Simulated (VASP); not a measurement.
# Zn2InO (P-4m2) in VASP: further runs

Zn2InO is run at these levels: PBE; tasks: single point, relaxation of cell and atoms.

Program: VASP 6.6.1. These are calculated values, not measurements. Logs are shortened: lines on timing, memory, paths and dates and some standing lists are left out, and cuts for length are marked.

## 1. The cell of the first run

The structure is tetragonal, space group P-4m2 (No. 115). The conventional cell has a = 4.129 Å, b = 4.129 Å, c = 4.598 Å, α = 90.00°, β = 90.00°, γ = 90.00°. Within 2.9 Å of Zn (site symmetry 2mm) lie 2 In at 2.19 Å and 2 O at 2.60 Å. Within 2.9 Å of In (site symmetry -4m2) lie 4 Zn at 2.19 Å. O (site symmetry -4m2) has 4 Zn at 2.60 Å within 3.4 Å.

The cell was generated, and may not be a known phase.

## 2. Single point, PBE, collinear spin, ferromagnetic start

INCAR reads:

```
PREC     = Accurate       # precision mode
ENCUT    = 520            # plane-wave cutoff, eV
EDIFF    = 1E-7           # SCF threshold, eV
ISMEAR   = 0              # smearing method
SIGMA    = 0.1            # smearing width, eV
LREAL    = F              # projectors in reciprocal space
LASPH    = T              # aspherical terms in the spheres
NELM     = 150            # most SCF steps
ALGO     = Normal         # electronic algorithm
ISIF     = 2              # what is computed and relaxed
LWAVE    = F              # write WAVECAR
LCHARG   = F              # write CHGCAR
ISPIN    = 2              # spin polarisation
MAGMOM   = 0 0 0 1        # initial moments
LORBIT   = 11             # projections on sites
GGA      = PE             # functional
NBANDS   = 34             # bands
```

KPOINTS reads:

```
Automatic mesh
0
Gamma
  4 4 4
```

POSCAR reads:

```
Zn2InO
1.0
    4.1289917100      0.0000000000      0.0000000000
    0.0000000000      4.1289917100      0.0000000000
    0.0000000000      0.0000000000      4.5980106000
Zn In O
2 1 1
Direct
    0.5000000000      0.0000000000      0.6569881400
    0.0000000000      0.5000000000      0.3430118600
    0.5000000000      0.5000000000      0.5000000000
    0.0000000000      0.0000000000      0.0000000000
```

Potentials or basis: VASP PAW PBE potentials, release 64 (Zn, In_d, O).

Run with:

```console
> cat potpaw_PBE.64/Zn/POTCAR potpaw_PBE.64/In_d/POTCAR potpaw_PBE.64/O/POTCAR > POTCAR
> mpirun -np 1 vasp_std > vasp.out
```

OUTCAR:

```text
PREC = Accurate
   ENCUT = 520
   EDIFF = 1E-7
   ISMEAR = 0
   LREAL = F
   LASPH = T
   NELM = 150
   ISIF = 2
   ISPIN = 2
   LORBIT = 11
   GGA = PE

 ion  position               nearest neighbor table
   1  0.500  0.000  0.657-   3 2.19   3 2.19
   2  0.000  0.500  0.343-   3 2.19   3 2.19
   3  0.500  0.500  0.500-   1 2.19   2 2.19   1 2.19   2 2.19
   4  0.000  0.000  0.000-

  LATTYP: Found a simple tetragonal cell.
 ALAT       =     4.1289917100
 C/A-ratio  =     1.1135916279

  Lattice vectors:

 A1 = (   4.1289917100,   0.0000000000,   0.0000000000)
 A2 = (   0.0000000000,   4.1289917100,   0.0000000000)
 A3 = (   0.0000000000,   0.0000000000,   4.5980106000)

Analysis of symmetry for initial positions (statically):
=====================================================================
 Subroutine PRICEL returns:
 Original cell was already a primitive cell.

 Routine SETGRP: Setting up the symmetry group for a
 simple tetragonal supercell.

 Subroutine GETGRP returns: Found  8 space group operations
 (whereof  8 operations were pure point group operations)
 out of a pool of 16 trial point group operations.

The static configuration has the point symmetry D_2d.

Analysis of symmetry for dynamics (positions and initial velocities):
=====================================================================
 Subroutine PRICEL returns:
 Original cell was already a primitive cell.

 Routine SETGRP: Setting up the symmetry group for a
 simple tetragonal supercell.

 Subroutine GETGRP returns: Found  8 space group operations
 (whereof  8 operations were pure point group operations)
 out of a pool of 16 trial point group operations.

The dynamic configuration has the point symmetry D_2d.

Analysis of structural, dynamic, and magnetic symmetry:
=====================================================================
 Subroutine PRICEL returns:
 Original cell was already a primitive cell.

 Routine SETGRP: Setting up the symmetry group for a
 simple tetragonal supercell.

 Subroutine GETGRP returns: Found  8 space group operations
 (whereof  8 operations were pure point group operations)
 out of a pool of 16 trial point group operations.

The overall configuration has the point symmetry D_2d.

 Subroutine INISYM returns: Found  8 space group operations
 (whereof  8 operations are pure point group operations),
 and found     1 'primitive' translations

----------------------------------------------------------------------------------------

                                     Primitive cell

  volume of cell :      78.3895

  direct lattice vectors                    reciprocal lattice vectors
     4.128991710  0.000000000  0.000000000     0.242189878  0.000000000  0.000000000
     0.000000000  4.128991710  0.000000000     0.000000000  0.242189878  0.000000000
     0.000000000  0.000000000  4.598010600     0.000000000  0.000000000  0.217485362

  length of vectors
     4.128991710  4.128991710  4.598010600     0.242189878  0.242189878  0.217485362

  position of ions in fractional coordinates (direct lattice)
     0.500000000  0.000000000  0.656988140
     0.000000000  0.500000000  0.343011860
     0.500000000  0.500000000  0.500000000
     0.000000000  0.000000000  0.000000000

  ion indices of the primitive-cell ions
   primitive index   ion index
                 1           1
                 2           2
                 3           3
                 4           4

----------------------------------------------------------------------------------------

 KPOINTS: Automatic mesh

Automatic generation of k-mesh.
 Grid dimensions read from file:
 generate k-points for:    4    4    4

 Generating k-lattice:

  Cartesian coordinates                     Fractional coordinates (reciprocal lattice)
     0.060547470  0.000000000  0.000000000     0.250000000  0.000000000  0.000000000
     0.000000000  0.060547470  0.000000000     0.000000000  0.250000000  0.000000000
     0.000000000  0.000000000  0.054371341     0.000000000  0.000000000  0.250000000

  Length of vectors
     0.060547470  0.060547470  0.054371341

  Shift w.r.t. Gamma in fractional coordinates (k-lattice)
     0.000000000  0.000000000  0.000000000

 Subroutine IBZKPT returns following result:
 ===========================================

 Found     18 irreducible k-points:

 Following reciprocal coordinates:
            Coordinates               Weight
  0.000000  0.000000  0.000000      1.000000
  0.250000  0.000000  0.000000      4.000000
  0.500000  0.000000  0.000000      2.000000
  0.250000  0.250000  0.000000      4.000000
  0.500000  0.250000  0.000000      4.000000
  0.500000  0.500000  0.000000      1.000000
[... 10 lines left out ...]
  0.500000  0.250000  0.500000      4.000000
  0.500000  0.500000  0.500000      1.000000
   k-points           NKPTS =     18   k-points in BZ     NKDIM =     18   number of bands    NBANDS=     34
   number of dos      NEDOS =    301   number of ions     NIONS =      4
   total plane-waves  NPLWV =  36864
   dimension x,y,z NGX =    32 NGY =   32 NGZ =   36
   dimension x,y,z NGXF=    64 NGYF=   64 NGZF=   72
   ions per type =               2   1   1
   NGX,Y,Z   is equivalent  to a cutoff of  12.88, 12.88, 13.02 a.u.
   NGXF,Y,Z  is equivalent  to a cutoff of  25.77, 25.77, 26.03 a.u.
 SYSTEM =  unknown system
   PREC   = accura    normal or accurate (medium, high low for compatibility)
   ISTART =      0    job   : 0-new  1-cont  2-samecut
   ICHARG =      2    charge: 1-file 2-atom 10-const
   ISPIN  =      2    spin polarized calculation?
   LNONCOLLINEAR =      F non collinear calculations
   LSORBIT =      F    spin-orbit coupling
   LASPH  =      T    aspherical Exc in radial PAW
   ENCUT  =  520.0 eV  38.22 Ry    6.18 a.u.   7.68  7.68  8.55*2*pi/ulx,y,z
   NELM   =    150;   NELMIN=  2; NELMDL= -5     # of ELM steps
   EDIFF  = 0.1E-06   stopping-criterion for ELM
   LREAL  =      F    real-space projection
   EDIFFG = 0.1E-05   stopping-criterion for IOM
   NSW    =      0    number of steps for IOM
   IBRION =     -1    ionic relax: 0-MD 1-quasi-New 2-CG
   NFREE  =      0    steps in history (QN), initial steepest desc. (CG)
   ISIF   =      2    stress and relaxation
   ISYM   =      2    0-nonsym 1-usesym 2-fastsym
   POTIM  = 0.5000    time-step for ionic-motion
   TEBEG  =    0.0;   TEEND  =   0.0 temperature during run
   PSTRESS=    0.0 pullay stress
   NELECT =      43.0000    total number of electrons
   NUPDOWN=      -1.0000    fix difference up-down
   EMIN   =  10.00;   EMAX   =-10.00  energy-range for DOS
   EFERMI =   0.00;   METHOD = LEGACY
   ISMEAR =     0;   SIGMA  =   0.10  broadening in eV -4-tet -1-fermi 0-gaus
   EFERMI_NEDOS =   21; number of points for ismear=-14 and -15
   IALGO  =     38    algorithm
   IMIX   =      4    mixing-type and parameters
     AMIX     =   0.40;   BMIX     =  1.00
     AMIX_MAG =   1.60;   BMIX_MAG =  1.00
  volume/ion in A,a.u.               =      19.60       132.25
  Fermi-wavevector in a.u.,A,eV,Ry     =   1.340124  2.532467 24.435143  1.795932
  Thomas-Fermi vector in A             =   2.468462
   LORBIT       =     11    0 simple, 1 ext, 2 COOP (PROOUT), +10 PAW based schemes
   GGA     = PE    functional components
   LHFCALC =     F    Hartree Fock is set to
   AEXX    =    0.0000 exact exchange contribution
   IVDW    =     0    specifies the selected vdW correction
   LEPSILON=     F    determine dielectric tensor
   LRPA    =     F    only Hartree local field effects (RPA)
 spin polarized calculation
 Gauss-broadening in eV      SIGMA  =   0.10
  energy-cutoff  :      520.00
  volume of cell :       78.39
 maximum number of plane-waves:      2136
 NGX is ok and might be reduce to    32
   NGX = 15   NGY = 15   NGZ = 17

 number of electron      42.9999955 magnetization      -0.0000068

 number of electron      42.9999955 magnetization       0.0000013

 Free energy of the ion-electron system (eV)
  ---------------------------------------------------
  ext. energy  EPLUGINS =         0.00000000
  ---------------------------------------------------
  free energy    TOTEN  =        -5.21087642 eV

  energy without entropy =       -5.20439066  energy(sigma->0) =       -5.20763354

 E-fermi :   2.3048     XC(G=0):  -9.6543

 val. band max:        2.2804505025   @ k =   0.2500   0.0000   0.5000
 cond. band min:       2.3256679580   @ k =   0.0000   0.0000   0.2500
 fundamental gap:      0.0452174554
 Fermi energy:         2.3047661548

 spin component 1

 k-point     1 :       0.0000    0.0000    0.0000
  band No.  band energies     occupation
      1     -13.4519      1.00000
      2     -13.4285      1.00000
      3     -12.9391      1.00000
      4     -12.9189      1.00000
      5     -12.8766      1.00000
      6     -12.8766      1.00000
[... 25 lines left out ...]
     32      14.6386      0.00000
     33      15.1870      0.00000
[... 580 lines left out ...]
      2     -13.2366      1.00000
      3     -13.0385      1.00000
      4     -13.0385      1.00000
      5     -12.9164      1.00000
      6     -12.9063      1.00000
[... 25 lines left out ...]
     32      17.8166      0.00000
     33      17.8166      0.00000
 Fermi energy:         2.3047661548

 spin component 2

 k-point     1 :       0.0000    0.0000    0.0000
  band No.  band energies     occupation
      1     -13.4519      1.00000
      2     -13.4285      1.00000
      3     -12.9391      1.00000
      4     -12.9189      1.00000
      5     -12.8766      1.00000
      6     -12.8766      1.00000
[... 25 lines left out ...]
     32      14.6386      0.00000
     33      15.1870      0.00000
[... 580 lines left out ...]
      2     -13.2366      1.00000
      3     -13.0385      1.00000
      4     -13.0385      1.00000
      5     -12.9164      1.00000
      6     -12.9063      1.00000
[... 25 lines left out ...]
     32      17.8166      0.00000
     33      17.8166      0.00000
 [bands above 33 left out]

------------------------ aborting loop because EDIFF is reached ----------------------------------------

  FORCE on cell =-STRESS in cart. coord.  units (eV):
  Direction    XX          YY          ZZ          XY          YZ          ZX
  --------------------------------------------------------------------------------------
  -------------------------------------------------------------------------------------
  Total       15.8768181     15.8768181      0.1601746      0.0000000      0.0000000     -0.0000000
  in kB      324.5010168    324.5010168      3.2737561      0.0000000      0.0000000     -0.0000000
  external PRESSURE =     217.4252633 kB  Pullay stress =       0.0000000 kB

 VOLUME and BASIS-vectors are now :
 -----------------------------------------------------------------------------
  energy-cutoff  :      520.00
  volume of cell :       78.39
      direct lattice vectors                 reciprocal lattice vectors
     4.128991710  0.000000000  0.000000000     0.242189878  0.000000000  0.000000000
     0.000000000  4.128991710  0.000000000     0.000000000  0.242189878  0.000000000
     0.000000000  0.000000000  4.598010600     0.000000000  0.000000000  0.217485362

 POSITION                                       TOTAL-FORCE (eV/Angst)
 -----------------------------------------------------------------------------------
      2.06450      0.00000      3.02084         0.000000     -0.000000      4.260284
      0.00000      2.06450      1.57717         0.000000      0.000000     -4.260284
      2.06450      2.06450      2.29901        -0.000000      0.000000     -0.000000
      0.00000      0.00000      0.00000         0.000000      0.000000     -0.000000
 -----------------------------------------------------------------------------------
    total drift:                                0.000000      0.000000     -0.000000

  FREE ENERGIE OF THE ION-ELECTRON SYSTEM (eV)
  ---------------------------------------------------
  free  energy   TOTEN  =        -5.2108764212 eV

  energy  without entropy=       -5.2043906617  energy(sigma->0) =       -5.20763354

 total charge

# of ion       s       p       d       tot
------------------------------------------
    1        0.747   0.405   9.775  10.927
    2        0.747   0.405   9.775  10.927
    3        1.102   1.048   9.896  12.046
    4        1.593   3.147   0.000   4.740
--------------------------------------------------
tot          4.188   5.005  29.447  38.640

 magnetization (x)

# of ion       s       p       d       tot
------------------------------------------
    1       -0.000   0.000  -0.000  -0.000
    2       -0.000   0.000  -0.000  -0.000
    3       -0.000  -0.000   0.000  -0.000
    4        0.000   0.000   0.000   0.000
--------------------------------------------------
tot         -0.000   0.000  -0.000   0.000
```

Run time: 53 s. Hardware: 1 thread of AMD EPYC 9R45 (Zen 5), shared host; peak memory 0.22 GiB.

Results:

```yaml
Free_energy: -5.2109 eV
Pressure: 21.7 GPa
Largest_force: 4.260 eV/Å
Net_moment: 0.00 μB per cell
Valence_electrons_inside_the_program's_atomic_spheres: Zn 10.93; In 12.05; O 4.74
```

Forces in eV/Å, atoms in the order of the input:
```
Zn   0.000  0.000  4.260
Zn   0.000  0.000 -4.260
In   0.000  0.000  0.000
O    0.000  0.000  0.000
```

Caveat: the k points lie up to 0.38 Å⁻¹ apart; spin-orbit coupling is left out, which moves the levels of the heavy elements; forces of over 1 eV/Å act on the atoms, so gaps and moduli don't describe the material at rest.

(Continued in part 2 of 3.)
